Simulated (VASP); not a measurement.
Crystal: GdRh.

```
Gd Rh
1.0
     3.43500    0.00000    0.00000
     0.00000    3.43500    0.00000
     0.00000    0.00000    3.43500
Gd Rh
1 1
Direct
  0.00000 0.00000 0.00000
  0.50000 0.50000 0.50000
```

Base run:

```yaml
Program: VASP 6.6.1
Functional: PBEsol
Dispersion: D4
Potentials_or_basis: VASP PAW PBE potentials, release 64 (Gd, Rh_pv)
Cutoff: 520 eV
k_mesh: 8 × 8 × 8
Occupations: methfessel-paxton, width 0.1 eV
Spin: collinear spin, ferromagnetic start
Starting_moments: "[7.0, 0.0] μB"
```

Its results: pressure -5.2 GPa; net moment 6.94 μB per cell; site moments Gd +6.81; Rh -0.16 μB.

Problem. The run is repeated on the same cell with these changes: occupations from methfessel-paxton, width 0.1 eV to methfessel-paxton, width 0.025 eV. What comes out?

Solution. Pressure -4.8 GPa; net moment 7.18 μB per cell; site moments Gd +6.83; Rh -0.04 μB.

Caveats: the cell stands under tension; the PAW data sets were made with another functional, which shifts forces and pressure a little.

Time and hardware: of two timed runs behind this (PBEsol+D4 single point; inputs of 2 atoms), the shorter took 93 s of wall time and the longer 8.1 min, on one MPI rank of Intel Xeon Platinum 8488C (Sapphire Rapids). Launch command: `mpirun -np 1 vasp_std > vasp.out`. The hosts were shared with other jobs.
